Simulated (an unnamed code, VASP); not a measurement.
## One calculation of Hf, two programs

```
Hf
1.0
     0.00000    5.47796    0.00000
    -4.74405   -2.73898    0.00000
     0.00000    0.00000   28.70444
Hf
12
Direct
  0.66667 0.66667 0.20903
  0.33333 0.00000 0.20903
  0.00000 0.33333 0.20903
  0.33393 0.33375 0.29062
  0.99981 0.66607 0.29062
  0.66625 0.00019 0.29062
  0.66601 0.66593 0.37994
  0.33407 0.00008 0.37994
  0.99992 0.33399 0.37994
  0.32377 0.32468 0.46690
  0.00091 0.67623 0.46690
  0.67532 0.99909 0.46690
```

Alike in both runs: task single point; functional PBEsol; k mesh 9 × 9 × 1; occupations methfessel-paxton of order 1, width 0.1 eV; no spin polarisation.

```csv
,VASP,unnamed code
version,VASP 6.6.1,unnamed code
potentials or method,"VASP PAW PBE potentials, release 64 (Hf_pv)","scalar-relativistic, plane waves, PAW"
plane-wave cutoff (eV),400,420
valence electrons in the cell,120,312
```

```csv
,VASP,unnamed code,unnamed code less VASP
gap on the k mesh at the Fermi level (eV),none,none,-
rms of the force components (eV/Å),0.344,0.334,-0.0101
```

VASP's potentials were made for PBE, not for PBEsol, and the unnamed code warns of the same on its side. Atom by atom the forces differ by 0.018 eV/Å (rms over components). A gap of «none» marks a metal or a gap that the smearing closes. With one functional, cell and mesh, what is left measures potentials, basis and numerics. VASP's potentials hold 120 valence electrons a cell and the unnamed code's 312, so a difference there can come from the potentials and not from the codes.

Spin-orbit coupling is off throughout.

How long it took:

- unnamed code: 35 s of wall time on 8 threads of an Intel Xeon Platinum 8259CL (Skylake/Cascade Lake), started by `dft run input.yaml --threads 8 --pin off --max-ram 24576MiB --backend cpu --events-out ev --progress --plain --runs-dir out`.

Each time is that of a single run on a host shared with other jobs, which can slow it. A run may also have computed things that aren't shown. The unnamed code was a development build.
